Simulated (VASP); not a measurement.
**SnTe: single point with r2SCAN**

The system is SnTe.

```
Sn Te
1.0
     0.00000    3.24808    3.24808
     3.24808    0.00000    3.24808
     3.24808    3.24808    0.00000
Sn Te
1 1
Direct
  0.00000 0.00000 0.00000
  0.50000 0.50000 0.50000
```

| Property | Result |
| --- | --- |
| Program | VASP 6.6.1 |
| Task | single point |
| Functional | r2SCAN |
| Potentials or basis | VASP PAW PBE potentials, release 64 (Sn_d, Te) |
| Cutoff | 550 eV |
| k mesh | 10 × 10 × 10 |
| Occupations | gaussian, width 0.01 eV |
| Spin | no spin polarisation |
| Dipole correction | no |
| Further INCAR settings | ALGO = Normal; EDIFF = 1e-06; NBANDS = 17 |

```
Pressure               : -2.3 GPa
Band gap on the k mesh : 0.30 eV
```

Levels at points of the mesh, in eV from the valence-band top:
```tsv
k point	band 8	band 9	band 10	band 11	band 12	band 13
(0.00, 0.00, 0.00)	-2.09	-2.09	-2.09	3.37	3.37	3.37
(0.50, 0.00, 0.00)	-1.74	-1.74	0.00	0.30	0.56	0.56
(0.50, 0.50, 0.00)	-5.19	-3.53	-3.53	2.81	4.80	4.80
```

It took 3.1 min on 1 thread of Intel Xeon 8481C, on a shared host, peak memory 0.25 GiB.

Caveat: semilocal functionals underestimate gaps, and a narrow one can read as zero; the PAW data sets were made with another functional, which shifts forces and pressure a little; spin-orbit coupling is left out, which moves the levels of the heavy elements. A k mesh can miss the band edges.
